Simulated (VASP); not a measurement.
# Si3Ge (P1) in VASP: notebook

Si3Ge is run at these levels: PBEsol; tasks: single point.

Program: VASP 6.6.1. These are calculated values, not measurements. Logs are shortened: lines on timing, memory, paths and dates and some standing lists are left out, and cuts for length are marked.

## 1. The cell of the first run

The typed cell holds 4 atoms: a = 6.726 Å, b = 6.726 Å, c = 6.726 Å, α = 33.58°, β = 33.58°, γ = 33.58°.

## 2. Single point, PBEsol

Contents of INCAR:

```
  ALGO = Normal
  EDIFF = 1E-7
  ENCUT = 520
  GGA = PS
  ISIF = 2
  ISMEAR = -1
  LASPH = T
  LCHARG = F
  LREAL = F
  LWAVE = F
  NBANDS = 21
  NELM = 100
  PREC = Accurate
  SIGMA = 0.069
```

Contents of KPOINTS:

```
k-points
0
Gamma
  4 4 4
```

Contents of POSCAR:

```
Si3Ge
1.0
    1.9426527489      1.1215910875      6.3409676215
   -1.9426527489      1.1215910875      6.3409676215
    0.0000000000     -2.2431821750      6.3409676214
Si Ge
3 1
Direct
    1.0014899845     -0.0211086251      0.0426617134
    0.5102563348      0.5060265516      0.4832567055
    0.3815033132      0.3480876655      0.4053539429
    0.8679129666      0.8912084321      0.8532101868
```

Potentials or basis: VASP PAW PBE potentials, release 64 (Si, Ge_d).

Started as:

```console
$ cat potpaw_PBE.64/Si/POTCAR potpaw_PBE.64/Ge_d/POTCAR > POTCAR
$ mpirun -np 1 vasp_std > vasp.out
```

OUTCAR:

```text
EDIFF = 1E-7
   ENCUT = 520
   GGA = PS
   ISIF = 2
   ISMEAR = -1
   LASPH = T
   LREAL = F
   NELM = 100
   PREC = Accurate

 ion  position               nearest neighbor table
   1  0.001  0.979  0.043-   3 2.32   3 2.36   3 2.38   4 2.61
   2  0.510  0.506  0.483-   4 2.31   3 2.32   4 2.36   4 2.40
   3  0.382  0.348  0.405-   2 2.32   1 2.32   1 2.36   1 2.38
   4  0.868  0.891  0.853-   2 2.31   2 2.36   2 2.40   1 2.61

  LATTYP: Found a trigonal (rhomboedric) cell.
 ALAT       =     6.7260491113
 COS(alpha) =     0.8331599615

  Lattice vectors:

 A1 = (   1.9426527489,   1.1215910875,   6.3409676215)
 A2 = (  -1.9426527489,   1.1215910875,   6.3409676215)
 A3 = (   0.0000000000,  -2.2431821750,   6.3409676214)

Analysis of symmetry for initial positions (statically):
=====================================================================
 Subroutine PRICEL returns:
 Original cell was already a primitive cell.

 Routine SETGRP: Setting up the symmetry group for a
 trigonal (rhombohedral) supercell.

 Subroutine GETGRP returns: Found  1 space group operations
 (whereof  1 operations were pure point group operations)
 out of a pool of 12 trial point group operations.

The static configuration has the point symmetry C_1 .

Analysis of symmetry for dynamics (positions and initial velocities):
=====================================================================
 Subroutine PRICEL returns:
 Original cell was already a primitive cell.

 Routine SETGRP: Setting up the symmetry group for a
 trigonal (rhombohedral) supercell.

 Subroutine GETGRP returns: Found  1 space group operations
 (whereof  1 operations were pure point group operations)
 out of a pool of 12 trial point group operations.

The dynamic configuration has the point symmetry C_1 .

 Subroutine INISYM returns: Found  1 space group operations
 (whereof  1 operations are pure point group operations),
 and found     1 'primitive' translations

----------------------------------------------------------------------------------------

                                     Primitive cell

  volume of cell :      82.8966

  direct lattice vectors                    reciprocal lattice vectors
     1.942652749  1.121591087  6.340967621     0.257380018  0.148598423  0.052568212
    -1.942652749  1.121591087  6.340967621    -0.257380018  0.148598423  0.052568212
     0.000000000 -2.243182175  6.340967621     0.000000000 -0.297196846  0.052568212

  length of vectors
     6.726049111  6.726049111  6.726049111     0.301810176  0.301810176  0.301810176

  position of ions in fractional coordinates (direct lattice)
     0.001489984  0.978891375  0.042661713
     0.510256335  0.506026552  0.483256705
     0.381503313  0.348087666  0.405353943
     0.867912967  0.891208432  0.853210187

  ion indices of the primitive-cell ions
   primitive index   ion index
                 1           1
                 2           2
                 3           3
                 4           4

----------------------------------------------------------------------------------------

 KPOINTS: k-points

Automatic generation of k-mesh.
 Grid dimensions read from file:
 generate k-points for:    4    4    4

 Generating k-lattice:

  Cartesian coordinates                     Fractional coordinates (reciprocal lattice)
     0.064345005  0.037149606  0.013142053     0.250000000  0.000000000 -0.000000000
    -0.064345005  0.037149606  0.013142053     0.000000000  0.250000000 -0.000000000
     0.000000000 -0.074299211  0.013142053    -0.000000000 -0.000000000  0.250000000

  Length of vectors
     0.075452544  0.075452544  0.075452544

  Shift w.r.t. Gamma in fractional coordinates (k-lattice)
     0.000000000  0.000000000  0.000000000

 Subroutine IBZKPT returns following result:
 ===========================================

 Found     36 irreducible k-points:

 Following reciprocal coordinates:
            Coordinates               Weight
  0.000000  0.000000  0.000000      1.000000
  0.250000  0.000000 -0.000000      2.000000
  0.000000  0.250000 -0.000000      2.000000
  0.000000  0.000000  0.250000      2.000000
  0.500000  0.000000 -0.000000      1.000000
  0.000000  0.500000 -0.000000      1.000000
[... 16 lines left out ...]
  0.250000  0.250000  0.250000      2.000000
  0.500000  0.250000  0.250000      2.000000
 [... further k-points ...]
   k-points           NKPTS =     36   k-points in BZ     NKDIM =     36   number of bands    NBANDS=     21
   number of dos      NEDOS =    301   number of ions     NIONS =      4
   total plane-waves  NPLWV = 125000
   dimension x,y,z NGX =    50 NGY =   50 NGZ =   50
   dimension x,y,z NGXF=   100 NGYF=  100 NGZF=  100
   ions per type =               3   1
   NGX,Y,Z   is equivalent  to a cutoff of  12.36, 12.36, 12.36 a.u.
   NGXF,Y,Z  is equivalent  to a cutoff of  24.72, 24.72, 24.72 a.u.
 SYSTEM =  unknown system
   PREC   = accura    normal or accurate (medium, high low for compatibility)
   ISTART =      0    job   : 0-new  1-cont  2-samecut
   ICHARG =      2    charge: 1-file 2-atom 10-const
   ISPIN  =      1    spin polarized calculation?
   LNONCOLLINEAR =      F non collinear calculations
   LSORBIT =      F    spin-orbit coupling
   LASPH  =      T    aspherical Exc in radial PAW
   ENCUT  =  520.0 eV  38.22 Ry    6.18 a.u.  12.51 12.51 12.51*2*pi/ulx,y,z
   NELM   =    100;   NELMIN=  2; NELMDL= -5     # of ELM steps
   EDIFF  = 0.1E-06   stopping-criterion for ELM
   LREAL  =      F    real-space projection
   EDIFFG = 0.1E-05   stopping-criterion for IOM
   NSW    =      0    number of steps for IOM
   IBRION =     -1    ionic relax: 0-MD 1-quasi-New 2-CG
   NFREE  =      0    steps in history (QN), initial steepest desc. (CG)
   ISIF   =      2    stress and relaxation
   ISYM   =      2    0-nonsym 1-usesym 2-fastsym
   POTIM  = 0.5000    time-step for ionic-motion
   TEBEG  =    0.0;   TEEND  =   0.0 temperature during run
   PSTRESS=    0.0 pullay stress
   NELECT =      26.0000    total number of electrons
   NUPDOWN=      -1.0000    fix difference up-down
   EMIN   =  10.00;   EMAX   =-10.00  energy-range for DOS
   EFERMI =   0.00;   METHOD = LEGACY
   ISMEAR =    -1;   SIGMA  =   0.07  broadening in eV -4-tet -1-fermi 0-gaus
   EFERMI_NEDOS =   21; number of points for ismear=-14 and -15
   IALGO  =     38    algorithm
   IMIX   =      4    mixing-type and parameters
     AMIX     =   0.40;   BMIX     =  1.00
     AMIX_MAG =   1.60;   BMIX_MAG =  1.00
  volume/ion in A,a.u.               =      20.72       139.85
  Fermi-wavevector in a.u.,A,eV,Ry     =   1.112296  2.101935 16.833166  1.237203
  Thomas-Fermi vector in A             =   2.248869
   LORBIT       =      0    0 simple, 1 ext, 2 COOP (PROOUT), +10 PAW based schemes
   GGA     = PS    functional components
   LHFCALC =     F    Hartree Fock is set to
   AEXX    =    0.0000 exact exchange contribution
   IVDW    =     0    specifies the selected vdW correction
   LEPSILON=     F    determine dielectric tensor
   LRPA    =     F    only Hartree local field effects (RPA)
 non-spin polarized calculation
  energy-cutoff  :      520.00
  volume of cell :       82.90
 maximum number of plane-waves:      2243
   NGX = 25   NGY = 25   NGZ = 25

 number of electron      26.0000000 magnetization

 Free energy of the ion-electron system (eV)
  ---------------------------------------------------
  ext. energy  EPLUGINS =         0.00000000
  ---------------------------------------------------
  free energy    TOTEN  =       -21.73611862 eV

  energy without entropy =      -21.73139913  energy(sigma->0) =      -21.73375888

 E-fermi :   5.7576     XC(G=0):  -9.6964

 val. band max:        5.3931815163   @ k =   0.0000   0.0000   0.0000
 cond. band min:       5.7838647493   @ k =   0.5000   0.0000   0.5000
 fundamental gap:      0.3906832331
 Fermi energy:         5.7575720740

 k-point     1 :       0.0000    0.0000    0.0000
  band No.  band energies     occupation
      1     -18.6976      2.00000
      2     -18.6920      2.00000
      3     -18.6856      2.00000
      4     -18.6644      2.00000
      5     -18.6617      2.00000
      6      -6.7377      2.00000
[... 13 lines left out ...]
     20       8.9430      0.00000
     21      12.6696      0.00000

 k-point     2 :       0.2500    0.0000   -0.0000
  band No.  band energies     occupation
      1     -18.6963      2.00000
      2     -18.6900      2.00000
      3     -18.6858      2.00000
      4     -18.6648      2.00000
      5     -18.6594      2.00000
      6      -6.0076      2.00000
[... 13 lines left out ...]
     20      11.0496      0.00000
     21      12.2161      0.00000

 k-point     3 :       0.0000    0.2500   -0.0000
  band No.  band energies     occupation
      1     -18.6961      2.00000
      2     -18.6917      2.00000
      3     -18.6839      2.00000
      4     -18.6627      2.00000
      5     -18.6614      2.00000
      6      -5.9976      2.00000
[... 13 lines left out ...]
     20      11.0045      0.00000
     21      12.2428      0.00000

 k-point     4 :       0.0000    0.0000    0.2500
  band No.  band energies     occupation
      1     -18.6951      2.00000
      2     -18.6919      2.00000
      3     -18.6846      2.00000
      4     -18.6649      2.00000
      5     -18.6597      2.00000
      6      -6.0058      2.00000
[... 13 lines left out ...]
     20      10.9577      0.00000
     21      12.2828      0.00000

 k-point     5 :       0.5000    0.0000   -0.0000
  band No.  band energies     occupation
      1     -18.6964      2.00000
      2     -18.6883      2.00000
      3     -18.6851      2.00000
      4     -18.6651      2.00000
      5     -18.6563      2.00000
      6      -4.3136      2.00000
[... 13 lines left out ...]
     20      11.5588      0.00000
     21      12.2946      0.00000
[... 382 lines left out ...]
     20      15.3053      0.00000
     21      15.3789      0.00000

 k-point    22 :       0.0000    0.5000    0.5000
  band No.  band energies     occupation
      1     -18.6964      2.00000
      2     -18.6883      2.00000
      3     -18.6851      2.00000
      4     -18.6651      2.00000
      5     -18.6563      2.00000
      6      -4.4738      2.00000
[... 13 lines left out ...]
     20      15.2219      0.00000
     21      15.3263      0.00000

 k-point    23 :       0.2500    0.2500    0.2500
  band No.  band energies     occupation
      1     -18.6976      2.00000
      2     -18.6920      2.00000
      3     -18.6856      2.00000
      4     -18.6644      2.00000
      5     -18.6617      2.00000
      6      -6.5633      2.00000
[... 13 lines left out ...]
     20       9.7006      0.00000
     21      12.9140      0.00000

 k-point    24 :       0.5000    0.2500    0.2500
  band No.  band energies     occupation
      1     -18.6963      2.00000
      2     -18.6900      2.00000
      3     -18.6858      2.00000
      4     -18.6648      2.00000
      5     -18.6594      2.00000
      6      -5.7297      2.00000
[... 13 lines left out ...]
     20      11.3394      0.00000
     21      11.4511      0.00000

 [... further k-points ...]
[... 5 lines left out ...]
  --------------------------------------------------------------------------------------
  -------------------------------------------------------------------------------------
  Total        1.4163351      0.8081922     -1.3643208     -0.3151918     -0.0564549      0.1580425
  in kB       27.3741145     15.6202774    -26.3688120     -6.0918474     -1.0911287      3.0545545
  external PRESSURE =       5.5418600 kB  Pullay stress =       0.0000000 kB

 VOLUME and BASIS-vectors are now :
 -----------------------------------------------------------------------------
  energy-cutoff  :      520.00
  volume of cell :       82.90
      direct lattice vectors                 reciprocal lattice vectors
     1.942652749  1.121591087  6.340967621     0.257380018  0.148598423  0.052568212
    -1.942652749  1.121591087  6.340967621    -0.257380018  0.148598423  0.052568212
     0.000000000 -2.243182175  6.340967621     0.000000000 -0.297196846  0.052568212

 POSITION                                       TOTAL-FORCE (eV/Angst)
 -----------------------------------------------------------------------------------
     -1.89875      1.00389      6.48708         0.229161      0.453660     -1.181096
      0.00822      0.05582      9.50853        -0.707243      0.013996     -0.125876
      0.06491     -0.09098      7.19665        -0.307142     -0.277122     -0.172360
     -0.04526      0.05911     16.56471         0.785224     -0.190533      1.479333
 -----------------------------------------------------------------------------------
    total drift:                               -0.000178      0.000072      0.000448

  FREE ENERGIE OF THE ION-ELECTRON SYSTEM (eV)
  ---------------------------------------------------
  free  energy   TOTEN  =       -21.7361186198 eV

  energy  without entropy=      -21.7313991315  energy(sigma->0) =      -21.73375888
```

Run time: 3.2 min. Hardware: 1 thread of Intel Xeon Platinum 8259CL at 2.50GHz (Skylake/Cascade Lake), shared host; peak memory 0.36 GiB.

Results:

| Property | Result |
| --- | --- |
| Free energy | -21.7361 eV |
| Pressure | 0.6 GPa |
| Largest force | 1.686 eV/Å |
| Band gap on the k mesh | zero (filled and empty bands overlap) |

Forces on the atoms (eV/Å):
```
Si   0.229  0.454 -1.181
Si  -0.707  0.014 -0.126
Si  -0.307 -0.277 -0.172
Ge   0.785 -0.191  1.479
```

Caveat: the k points lie up to 0.47 Å⁻¹ apart; the PAW data sets were made with another functional, which shifts forces and pressure a little.

## 3. Single point, PBEsol

Contents of INCAR:

```
SYSTEM = Si3Ge
  PREC = Accurate
  ENCUT = 520
  EDIFF = 1E-7
  ISMEAR = -1
  SIGMA = 0.069
  LREAL = .False.
  LASPH = .True.
  NELM = 100
  ALGO = Normal
  ISIF = 2
  LWAVE = .False.
  LCHARG = .True.
  GGA = PS
  LELF = .True.
  LVHAR = .True.
  NBANDS = 21
```

Contents of KPOINTS:

```
regular mesh
0
Gamma
  4 4 4
  0 0 0
```

Contents of POSCAR:

```
Si3Ge
1.0
    1.9426527489      1.1215910875      6.3409676215
   -1.9426527489      1.1215910875      6.3409676215
    0.0000000000     -2.2431821750      6.3409676214
Si Ge
3 1
Direct
    1.0101620636     -0.0379048135      0.0448015625
    0.5004317795      0.5244123905      0.4740863667
    0.3711443019      0.3387401576      0.4288720255
    0.8723644377      0.8942082798      0.8468345713
```

Potentials or basis: VASP PAW PBE potentials, release 64 (Si, Ge_d).

Started as:

```console
$ cat potpaw_PBE.64/Si/POTCAR potpaw_PBE.64/Ge_d/POTCAR > POTCAR
$ mpirun -np 1 vasp_std > vasp.out
```

It took 4 min on 1 thread of Intel Xeon Platinum 8259CL at 2.50GHz (Skylake/Cascade Lake), shared host; peak memory 0.36 GiB.

The run converged. Its results:

* Free energy: -21.7674 eV
* Pressure: 0.2 GPa
* Largest force: 1.338 eV/Å

Forces in eV/Å, atoms in the order of the input:
```
Si  -0.427 -0.292 -0.733
Si   0.088 -0.183  0.044
Si   0.306  0.524 -0.648
Ge   0.033 -0.050  1.337
```

Stress tensor (GPa, compression positive):
```
 0.94 -0.18  0.04
-0.18  1.77  0.81
 0.04  0.81 -2.06
```

Levels at points of the mesh, in eV from the Fermi level:
```csv
k point,band 9,band 10,band 11,band 12,band 13,band 14,band 15,band 16,band 17,band 18
"(0.00, 0.00, 0.00)",-1.56,-1.43,-0.51,-0.22,0.00,0.97,2.14,2.21,2.31,2.45
"(0.50, 0.00, 0.00)",-6.54,-3.76,-3.59,-2.71,-2.37,0.91,1.24,4.08,4.25,5.08
"(0.00, 0.50, 0.00)",-6.60,-3.72,-3.60,-2.70,-2.33,0.96,1.33,3.80,4.50,5.26
"(0.00, 0.00, 0.50)",-6.88,-3.90,-3.44,-2.70,-2.29,1.07,1.28,3.92,4.40,4.77
"(0.50, 0.50, 0.00)",-7.43,-3.17,-3.14,-1.53,-1.26,0.24,0.54,1.12,3.05,3.42
"(0.50, 0.00, 0.50)",-7.23,-3.17,-3.02,-1.60,-1.23,0.01,0.41,1.29,3.11,3.40
"(0.00, 0.50, 0.50)",-7.17,-3.18,-3.07,-1.69,-1.21,0.19,0.47,1.18,3.02,3.36
"(0.50, 0.50, 0.50)",-3.71,-1.30,-1.09,-1.06,-0.75,1.14,1.48,2.85,3.09,3.45
```

Caveat: the k points lie up to 0.47 Å⁻¹ apart; the PAW data sets were made with another functional, which shifts forces and pressure a little.
